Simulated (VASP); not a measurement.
# FeSi2 (P4/mmm) in VASP: further runs

FeSi2 is run at these levels: PBEsol; tasks: single point, relaxation of shape and atoms at fixed volume.

All numbers are computed with VASP 6.6.1; they aren't measurements. Logs are shortened: lines on timing, memory, paths and dates and some standing lists are left out, and cuts for length are marked.

### 1 The cell of the first run

The structure is tetragonal, space group P4/mmm (No. 123). Conventional cell: a = 2.730 Å, b = 2.730 Å, c = 5.045 Å, α = 90.00°, β = 90.00°, γ = 90.00°. Within 3.1 Å of Fe (site symmetry 4/mmm) lie 8 Si at 2.37 Å and 4 Fe at 2.73 Å. Si (site symmetry 4mm) has 6 Si at 2.31 to 2.73 Å and 4 Fe at 2.37 Å within 3.1 Å.

### 2 Single point, PBEsol (biaxial strain in the a-b plane: +2.0 %)

INCAR reads:

```
SYSTEM = FeSi2
  PREC = Accurate
  ENCUT = 520
  EDIFF = 1E-6
  ISMEAR = 0
  SIGMA = 0.1
  LREAL = .False.
  LASPH = .True.
  NELM = 60
  ALGO = Normal
  ISIF = 2
  LWAVE = .False.
  LCHARG = .False.
  GGA = PS
  NBANDS = 15
```

KPOINTS reads:

```
regular mesh
0
Gamma
  16 16 8
  0 0 0
```

POSCAR reads:

```
FeSi2
1.0
    2.7298072071      0.0000000000      0.0000000000
    0.0000000000      2.7298072071      0.0000000000
    0.0000000000      0.0000000000      5.0450860206
Fe Si
1 2
Direct
    0.0000000000      0.0000000000      0.0000000000
    0.5000000000      0.5000000000      0.2709921561
    0.5000000000      0.5000000000      0.7290078439
```

Potentials or basis: VASP PAW PBE potentials, release 64 (Fe, Si).

On the command line:

```sh
$ cat potpaw_PBE.64/Fe/POTCAR potpaw_PBE.64/Si/POTCAR > POTCAR
$ mpirun -np 1 vasp_std > vasp.out
```

OUTCAR:

```text
SYSTEM = FeSi2
   PREC = Accurate
   ENCUT = 520
   EDIFF = 1E-6
   ISMEAR = 0
   LREAL = .False.
   LASPH = .True.
   NELM = 60
   ISIF = 2
   GGA = PS

 ion  position               nearest neighbor table
   1  0.000  0.000  0.000-   2 2.37   3 2.37   2 2.37   3 2.37   2 2.37   3 2.37   2 2.37   3 2.37

   2  0.500  0.500  0.271-   3 2.31   1 2.37   1 2.37   1 2.37   1 2.37   3 2.73
   3  0.500  0.500  0.729-   2 2.31   1 2.37   1 2.37   1 2.37   1 2.37   2 2.73

  LATTYP: Found a simple tetragonal cell.
 ALAT       =     2.7298072071
 C/A-ratio  =     1.8481473737

  Lattice vectors:

 A1 = (   2.7298072071,   0.0000000000,   0.0000000000)
 A2 = (   0.0000000000,   2.7298072071,   0.0000000000)
 A3 = (   0.0000000000,   0.0000000000,   5.0450860206)

Analysis of symmetry for initial positions (statically):
=====================================================================
 Subroutine PRICEL returns:
 Original cell was already a primitive cell.

 Routine SETGRP: Setting up the symmetry group for a
 simple tetragonal supercell.

 Subroutine GETGRP returns: Found 16 space group operations
 (whereof 16 operations were pure point group operations)
 out of a pool of 16 trial point group operations.

The static configuration has the point symmetry D_4h.

Analysis of symmetry for dynamics (positions and initial velocities):
=====================================================================
 Subroutine PRICEL returns:
 Original cell was already a primitive cell.

 Routine SETGRP: Setting up the symmetry group for a
 simple tetragonal supercell.

 Subroutine GETGRP returns: Found 16 space group operations
 (whereof 16 operations were pure point group operations)
 out of a pool of 16 trial point group operations.

The dynamic configuration has the point symmetry D_4h.

 Subroutine INISYM returns: Found 16 space group operations
 (whereof 16 operations are pure point group operations),
 and found     1 'primitive' translations

----------------------------------------------------------------------------------------

                                     Primitive cell

  volume of cell :      37.5952

  direct lattice vectors                    reciprocal lattice vectors
     2.729807207  0.000000000  0.000000000     0.366326236  0.000000000  0.000000000
     0.000000000  2.729807207  0.000000000     0.000000000  0.366326236  0.000000000
     0.000000000  0.000000000  5.045086021     0.000000000  0.000000000  0.198212676

  length of vectors
     2.729807207  2.729807207  5.045086021     0.366326236  0.366326236  0.198212676

  position of ions in fractional coordinates (direct lattice)
     0.000000000  0.000000000  0.000000000
     0.500000000  0.500000000  0.270992156
     0.500000000  0.500000000  0.729007844

  ion indices of the primitive-cell ions
   primitive index   ion index
                 1           1
                 2           2
                 3           3

----------------------------------------------------------------------------------------

 KPOINTS: regular mesh

Automatic generation of k-mesh.
 Grid dimensions read from file:
 generate k-points for:   16   16    8

 Generating k-lattice:

  Cartesian coordinates                     Fractional coordinates (reciprocal lattice)
     0.022895390  0.000000000  0.000000000     0.062500000  0.000000000  0.000000000
     0.000000000  0.022895390  0.000000000     0.000000000  0.062500000  0.000000000
     0.000000000  0.000000000  0.024776584     0.000000000  0.000000000  0.125000000

  Length of vectors
     0.022895390  0.022895390  0.024776584

  Shift w.r.t. Gamma in fractional coordinates (k-lattice)
     0.000000000  0.000000000  0.000000000

 Subroutine IBZKPT returns following result:
 ===========================================

 Found    225 irreducible k-points:

 Following reciprocal coordinates:
            Coordinates               Weight
  0.000000  0.000000  0.000000      1.000000
  0.062500  0.000000  0.000000      4.000000
  0.125000  0.000000  0.000000      4.000000
  0.187500  0.000000  0.000000      4.000000
  0.250000  0.000000  0.000000      4.000000
  0.312500  0.000000  0.000000      4.000000
[... 16 lines left out ...]
  0.437500  0.125000  0.000000      8.000000
  0.500000  0.125000  0.000000      4.000000
 [... further k-points ...]
   k-points           NKPTS =    225   k-points in BZ     NKDIM =    225   number of bands    NBANDS=     15
   number of dos      NEDOS =    301   number of ions     NIONS =      3
   total plane-waves  NPLWV =  16000
   dimension x,y,z NGX =    20 NGY =   20 NGZ =   40
   dimension x,y,z NGXF=    40 NGYF=   40 NGZF=   80
   ions per type =               1   2
   NGX,Y,Z   is equivalent  to a cutoff of  12.18, 12.18, 13.18 a.u.
   NGXF,Y,Z  is equivalent  to a cutoff of  24.36, 24.36, 26.36 a.u.
 SYSTEM =  FeSi2
   PREC   = accura    normal or accurate (medium, high low for compatibility)
   ISTART =      0    job   : 0-new  1-cont  2-samecut
   ICHARG =      2    charge: 1-file 2-atom 10-const
   ISPIN  =      1    spin polarized calculation?
   LNONCOLLINEAR =      F non collinear calculations
   LSORBIT =      F    spin-orbit coupling
   LASPH  =      T    aspherical Exc in radial PAW
   ENCUT  =  520.0 eV  38.22 Ry    6.18 a.u.   5.08  5.08  9.38*2*pi/ulx,y,z
   NELM   =     60;   NELMIN=  2; NELMDL= -5     # of ELM steps
   EDIFF  = 0.1E-05   stopping-criterion for ELM
   LREAL  =      F    real-space projection
   EDIFFG = 0.1E-04   stopping-criterion for IOM
   NSW    =      0    number of steps for IOM
   IBRION =     -1    ionic relax: 0-MD 1-quasi-New 2-CG
   NFREE  =      0    steps in history (QN), initial steepest desc. (CG)
   ISIF   =      2    stress and relaxation
   ISYM   =      2    0-nonsym 1-usesym 2-fastsym
   POTIM  = 0.5000    time-step for ionic-motion
   TEBEG  =    0.0;   TEEND  =   0.0 temperature during run
   PSTRESS=    0.0 pullay stress
   NELECT =      16.0000    total number of electrons
   NUPDOWN=      -1.0000    fix difference up-down
   EMIN   =  10.00;   EMAX   =-10.00  energy-range for DOS
   EFERMI =   0.00;   METHOD = LEGACY
   ISMEAR =     0;   SIGMA  =   0.10  broadening in eV -4-tet -1-fermi 0-gaus
   EFERMI_NEDOS =   21; number of points for ismear=-14 and -15
   IALGO  =     38    algorithm
   IMIX   =      4    mixing-type and parameters
     AMIX     =   0.40;   BMIX     =  1.00
     AMIX_MAG =   1.60;   BMIX_MAG =  1.00
  volume/ion in A,a.u.               =      12.53        84.57
  Fermi-wavevector in a.u.,A,eV,Ry     =   1.231414  2.327034 20.631599  1.516380
  Thomas-Fermi vector in A             =   2.366224
   LORBIT       =      0    0 simple, 1 ext, 2 COOP (PROOUT), +10 PAW based schemes
   GGA     = PS    functional components
   LHFCALC =     F    Hartree Fock is set to
   AEXX    =    0.0000 exact exchange contribution
   IVDW    =     0    specifies the selected vdW correction
   LEPSILON=     F    determine dielectric tensor
   LRPA    =     F    only Hartree local field effects (RPA)
 non-spin polarized calculation
 Gauss-broadening in eV      SIGMA  =   0.10
  energy-cutoff  :      520.00
  volume of cell :       37.60
 maximum number of plane-waves:      1028
   NGX = 11   NGY = 11   NGZ = 19

 number of electron      15.9999992 magnetization

 Free energy of the ion-electron system (eV)
  ---------------------------------------------------
  ext. energy  EPLUGINS =         0.00000000
  ---------------------------------------------------
  free energy    TOTEN  =       -21.91948935 eV

  energy without entropy =      -21.91410075  energy(sigma->0) =      -21.91679505

 E-fermi :   9.6414     XC(G=0): -11.9963

 val. band max:        9.6405763345   @ k =   0.4375   0.4375   0.2500
 cond. band min:       9.6575887650   @ k =   0.5000   0.4375   0.0000
 fundamental gap:      0.0170124305
 Fermi energy:         9.6414499449

 k-point     1 :       0.0000    0.0000    0.0000
  band No.  band energies     occupation
      1      -4.1351      2.00000
      2       0.9129      2.00000
      3       1.8502      2.00000
      4       6.1492      2.00000
      5       8.1547      2.00000
      6       8.1547      2.00000
      7       8.2137      2.00000
      8       8.9252      2.00000
      9      13.7697      0.00000
     10      13.7697      0.00000
     11      16.6933      0.00000
     12      16.9654      0.00000
     13      17.5703      0.00000
     14      17.9256      0.00000
     15      19.0430      0.00000

 k-point     2 :       0.0625    0.0000    0.0000
  band No.  band energies     occupation
      1      -4.0585      2.00000
      2       0.9654      2.00000
      3       1.9231      2.00000
      4       6.1446      2.00000
      5       8.0949      2.00000
      6       8.1692      2.00000
      7       8.2038      2.00000
      8       8.8525      2.00000
      9      12.9880      0.00000
     10      13.8825      0.00000
     11      17.0454      0.00000
     12      17.0491      0.00000
     13      17.1229      0.00000
     14      17.9953      0.00000
     15      19.0630      0.00000
[... 365 lines left out ...]
      3       3.0257      2.00000
      4       4.8699      2.00000
      5       6.1218      2.00000
      6       7.0130      2.00000
      7       7.6011      2.00000
      8       8.9012      2.00000
      9       9.7378      0.17283
     10      11.4007      0.00000
     11      12.3023      0.00000
     12      14.4380      0.00000
     13      17.6811      0.00000
     14      18.4941      0.00000
     15      20.3906      0.00000

 k-point    24 :       0.5000    0.1250    0.0000
  band No.  band energies     occupation
      1      -0.1260      2.00000
      2       2.1118      2.00000
      3       3.1569      2.00000
      4       5.1103      2.00000
      5       6.0078      2.00000
      6       6.8493      2.00000
      7       7.6196      2.00000
      8       8.9375      2.00000
      9       9.7481      0.13157
     10      11.2220      0.00000
     11      12.0672      0.00000
     12      14.6312      0.00000
     13      17.7616      0.00000
     14      18.2441      0.00000
     15      20.3664      0.00000

 [... further k-points ...]

------------------------ aborting loop because EDIFF is reached ----------------------------------------

  FORCE on cell =-STRESS in cart. coord.  units (eV):
  Direction    XX          YY          ZZ          XY          YZ          ZX
  --------------------------------------------------------------------------------------
  -------------------------------------------------------------------------------------
  Total       -1.6520254     -1.6520254      0.5660408      0.0000000      0.0000000      0.0000000
  in kB      -70.4035869    -70.4035869     24.1226940      0.0000000      0.0000000      0.0000000
  external PRESSURE =     -38.8948266 kB  Pullay stress =       0.0000000 kB

 VOLUME and BASIS-vectors are now :
 -----------------------------------------------------------------------------
  energy-cutoff  :      520.00
  volume of cell :       37.60
      direct lattice vectors                 reciprocal lattice vectors
     2.729807207  0.000000000  0.000000000     0.366326236  0.000000000  0.000000000
     0.000000000  2.729807207  0.000000000     0.000000000  0.366326236  0.000000000
     0.000000000  0.000000000  5.045086021     0.000000000  0.000000000  0.198212676

 POSITION                                       TOTAL-FORCE (eV/Angst)
 -----------------------------------------------------------------------------------
      0.00000      0.00000      0.00000         0.000000      0.000000      0.000000
      1.36490      1.36490      1.36718        -0.000000      0.000000     -0.155736
      1.36490      1.36490      3.67791         0.000000      0.000000      0.155736
 -----------------------------------------------------------------------------------
    total drift:                               -0.000000      0.000000     -0.000000

  FREE ENERGIE OF THE ION-ELECTRON SYSTEM (eV)
  ---------------------------------------------------
  free  energy   TOTEN  =       -21.9194893529 eV

  energy  without entropy=      -21.9141007540  energy(sigma->0) =      -21.91679505
```

It took 75 s on 1 thread of AMD EPYC 7R13 (Zen 3), shared host; peak memory 0.21 GiB.

What came out:

* Free energy: -21.9195 eV
* Pressure: -3.9 GPa
* Largest force: 0.156 eV/Å
* Band gap on the k mesh: zero (bands 8 and 9 overlap by 0.20 eV)

Forces on the atoms (eV/Å):
```
Fe   0.000  0.000  0.000
Si   0.000  0.000 -0.156
Si   0.000  0.000  0.156
```

Caveat: the cell differs from its parent crystal (biaxial strain in the a-b plane: +2.0 %); the stress differs along the axes, from -7 to 2 GPa; the PAW data sets were made with another functional, which shifts forces and pressure a little; the run has no spin polarisation. Spin polarisation is off, so any magnetic state and its effect on volume and gap are missing.

### 3 Single point, PBEsol (biaxial strain in the a-b plane: +2.0 %, then relaxed in part)

INCAR reads:

```
SYSTEM = FeSi2
ALGO = Normal ; EDIFF = 1E-6
ENCUT = 520 ; GGA = PS
ISIF = 2 ; ISMEAR = 0
LASPH = .True. ; LCHARG = .True.
LELF = .True. ; LREAL = .False.
LVHAR = .True. ; LWAVE = .False.
NBANDS = 15 ; NELM = 100
PREC = Accurate ; SIGMA = 0.1
```

KPOINTS reads:

```
k-points
0
Gamma
  16 16 8
  0 0 0
```

POSCAR reads:

```
FeSi2
1.0
    2.7298072071      0.0000000000      0.0000000000
    0.0000000000      2.7298072071      0.0000000000
    0.0000000000      0.0000000000      5.0646906503
Fe Si
1 2
Direct
    0.0000000000      0.0000000000      0.0000000000
    0.5000000000      0.5000000000      0.2700323293
    0.5000000000      0.5000000000      0.7299676707
```

Potentials or basis: VASP PAW PBE potentials, release 64 (Fe, Si).

On the command line:

```sh
$ cat potpaw_PBE.64/Fe/POTCAR potpaw_PBE.64/Si/POTCAR > POTCAR
$ mpirun -np 1 vasp_std > vasp.out
```

Wall time 74 s (1 thread of AMD EPYC 7R13 (Zen 3), shared host); peak memory 0.21 GiB.

It converged, with:

```
Free energy            : -21.9215 eV
Pressure               : -4.6 GPa
Largest force          : 0.014 eV/Å
Band gap on the k mesh : zero (bands 8 and 9 overlap by 0.21 eV)
```

Forces on the atoms (eV/Å):
```
Fe   0.000  0.000  0.000
Si   0.000  0.000  0.014
Si   0.000  0.000 -0.014
```

Stress tensor (GPa, compression positive):
```
-7.05  0.00  0.00
 0.00 -7.05  0.00
 0.00  0.00  0.44
```

Levels at points of the mesh, in eV from the Fermi level:
```csv
k point,band 4,band 5,band 6,band 7,band 8,band 9,band 10,band 11,band 12,band 13
"(0.00, 0.00, 0.00)",-3.50,-1.49,-1.49,-1.44,-0.72,4.15,4.15,7.08,7.18,7.93
"(0.50, 0.00, 0.00)",-4.44,-3.48,-3.05,-2.14,-1.09,0.12,1.54,2.35,7.87,8.05
"(0.50, 0.50, 0.00)",-4.44,-4.44,-3.37,-2.12,0.07,0.34,2.48,2.99,2.99,3.60
"(0.00, 0.00, 0.50)",-3.47,-1.93,-1.55,-1.55,-0.72,2.74,5.30,5.30,6.34,6.39
"(0.50, 0.00, 0.50)",-6.01,-2.96,-2.27,-2.13,-1.10,0.48,2.57,4.88,5.30,7.80
"(0.50, 0.50, 0.50)",-4.75,-3.31,-3.31,-1.64,0.07,0.50,0.50,1.29,2.63,3.73
```

Caveat: the cell differs from its parent crystal (biaxial strain in the a-b plane: +2.0 %, then relaxed in part); the stress differs along the axes, from -7 to 0 GPa; the PAW data sets were made with another functional, which shifts forces and pressure a little; the run has no spin polarisation.

### 4 Relaxation of shape and atoms at fixed volume, PBEsol (11.83 Å³/atom)

This run uses another cell than the first one, of 11.83 Å³/atom.

INCAR reads:

```
PREC     = Accurate       # precision mode
ENCUT    = 600            # plane-wave cutoff, eV
EDIFF    = 1E-7           # SCF threshold, eV
ISMEAR   = 0              # smearing method
SIGMA    = 0.1            # smearing width, eV
LREAL    = False          # projectors in reciprocal space
LASPH    = True           # aspherical terms in the spheres
NELM     = 80             # most SCF steps
ALGO     = Normal         # electronic algorithm
ISIF     = 4              # what is computed and relaxed
LWAVE    = False          # write WAVECAR
LCHARG   = False          # write CHGCAR
GGA      = PS             # functional
IBRION   = 2              # ionic algorithm
NSW      = 50             # ionic steps
EDIFFG   = -0.01          # ionic threshold
```

KPOINTS reads:

```
Automatic mesh
0
Gamma
  16 16 8
```

POSCAR reads:

```
FeSi2
1.0
    2.6492465804      0.0000000000      0.0000000000
    0.0000000000      2.6492465804      0.0000000000
    0.0000000000      0.0000000000      5.0547793668
Fe Si
1 2
Direct
    0.0000000000      0.0000000000      0.0000000000
    0.5000000000      0.5000000000      0.2719321960
    0.5000000000      0.5000000000      0.7280678040
```

On the command line:

```sh
$ cat potpaw_PBE.64/Fe/POTCAR potpaw_PBE.64/Si/POTCAR > POTCAR
$ mpirun -np 1 vasp_std > vasp.out
```

It took 4.5 min on 1 thread of Intel Xeon Platinum 8259CL at 2.50GHz (Skylake/Cascade Lake), shared host; peak memory 0.26 GiB.

It converged, with:

```
Free energy               : -21.9298 eV
Energy gained by relaxing : 0.4 meV/atom
Ionic steps               : 5
Pressure after relaxing   : 6.8 GPa
Band gap on the k mesh    : zero (bands 8 and 9 overlap by 0.45 eV)
```

Step by step:
| step | energy change (eV) | largest force (eV/Å) | pressure (GPa) | volume (Å³) |
| --- | --- | --- | --- | --- |
| 1 | 0.0000 | 0.1605 | 7.16 | 35.48 |
| 2 | -0.0011 | 0.0863 | 6.73 | 35.48 |
| 3 | -0.0012 | 0.0230 | 6.84 | 35.48 |
| 4 | -0.0012 | 0.0130 | 6.82 | 35.48 |
| 5 | -0.0013 | 0.0002 | 6.83 | 35.48 |

Final structure:
```
Fe Si
1.0
     2.64524    0.00000    0.00000
     0.00000    2.64524    0.00000
     0.00000    0.00000    5.07009
Fe Si
1 2
Direct
  0.00000 0.00000 0.00000
  0.50000 0.50000 0.27300
  0.50000 0.50000 0.72700
```

Levels at points of the mesh, in eV from the Fermi level:
| k point | band 4 | band 5 | band 6 | band 7 | band 8 | band 9 | band 10 | band 11 | band 12 |
| --- | --- | --- | --- | --- | --- | --- | --- | --- | --- |
| (0.00, 0.00, 0.00) | -3.76 | -1.79 | -1.55 | -1.55 | -0.61 | 4.83 | 4.83 | 6.63 | 7.18 |
| (0.50, 0.00, 0.00) | -4.57 | -3.95 | -3.36 | -2.12 | -1.12 | 0.10 | 1.61 | 2.33 | 8.00 |
| (0.50, 0.50, 0.00) | -4.55 | -4.55 | -3.27 | -2.40 | 0.23 | 0.83 | 2.65 | 2.94 | 2.94 |
| (0.00, 0.00, 0.50) | -3.74 | -2.51 | -1.60 | -1.60 | -0.61 | 2.62 | 6.06 | 6.06 | 6.35 |
| (0.50, 0.00, 0.50) | -6.53 | -3.34 | -2.58 | -2.11 | -1.14 | 0.68 | 2.48 | 4.84 | 5.08 |
| (0.50, 0.50, 0.50) | -4.47 | -3.31 | -3.31 | -1.91 | 0.23 | 0.30 | 0.30 | 1.00 | 3.19 |

Caveat: the PAW data sets were made with another functional, which shifts forces and pressure a little; the run has no spin polarisation.

(Part 1 of 2 ends here.)

The gap in the log of VASP goes by the Fermi energy; the results here count the filled bands.